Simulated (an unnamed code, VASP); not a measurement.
**ZrB: VASP beside the unnamed code**

```xyz
2
Lattice="0.0000 2.3250 2.3250 2.3250 0.0000 2.3250 2.3250 2.3250 0.0000" Properties=species:S:1:pos:R:3 pbc="T T T"
Zr    0.0000    0.0000    0.0000
B     2.3250    2.3250    2.3250
```

Alike in both runs: task relaxation of cell and atoms; functional revPBE; k mesh 10 × 10 × 10; occupations fermi-dirac, width 0.05 eV; no spin polarisation.

|  | VASP | unnamed code |
| --- | --- | --- |
| version | VASP 6.6.1 | unnamed code |
| potentials or method | VASP PAW PBE potentials, release 64 (Zr_sv, B) | unnamed-code PAW |
| plane-wave cutoff (eV) | 600 | 420 |
| valence electrons in the cell | 15 | 15 |

```tsv
	VASP	unnamed code	unnamed code less VASP
gap on the k mesh at the Fermi level, each at its own relaxed structure (eV)	none	none	-
relaxed volume (Å³/atom)	14.93	14.93	-0.006
relaxed length of the cell vector where the two differ most in proportion (Å)	3.482	3.482	-0.0005
```

VASP's potentials were made for PBE, not for revPBE. A gap of «none» marks a metal or a gap that the smearing closes.

Noted on VASP's run: the volume moved by over 15 %. Noted on the unnamed code's run: the volume moved by over 15 %; the plane-wave basis is chosen anew once the cell has moved, so the energies of steps on either side of that aren't comparable.

Wall times: revPBE cell relaxation in the unnamed code, 5.8 s on 2 threads of Intel Xeon Platinum 8259CL (Skylake/Cascade Lake). The times give a sense of scale, and aren't a controlled comparison. The hosts were shared, so the times are rough. The unnamed code was a development build.
